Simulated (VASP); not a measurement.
Crystal: NaCl.

```
CELL_PARAMETERS angstrom
3.45955 0.00000 0.00000
0.00000 3.45955 0.00000
0.00000 0.00000 3.45955
ATOMIC_POSITIONS crystal
Na 0.00000 0.00000 0.00000
Cl 0.50000 0.50000 0.50000
```

Base run:

| Property | Result |
| --- | --- |
| Program | VASP 6.6.1 |
| Functional | PBE |
| Potentials or basis | VASP PAW PBE potentials, release 64 (Na_pv, Cl) |
| Cutoff | 500 eV |
| k mesh | 8 × 8 × 8 |
| Occupations | gaussian, width 0.01 eV |
| Spin | no spin polarisation |

Its results: band gap on the k mesh 4.10 eV (least direct gap 4.63 eV); pressure 1.1 GPa.

Question: The run is repeated on the same cell with these changes: k mesh from 8 × 8 × 8 to 2 × 2 × 2. What comes out?

Answer: Band gap on the k mesh 3.92 eV (least direct gap 4.46 eV); pressure 5.2 GPa.

Caveats: some runs use coarse meshes.

A k mesh can miss the band edges.

Run times: of two timed runs behind this (PBE single point; inputs of 2 atoms), the shorter took 1.9 s of wall time and the longer 6.6 s, on one MPI rank of Intel Xeon 6975P-C (Granite Rapids). Launch command: `mpirun -np 1 vasp_std > vasp.out`. The hosts were shared with other jobs.
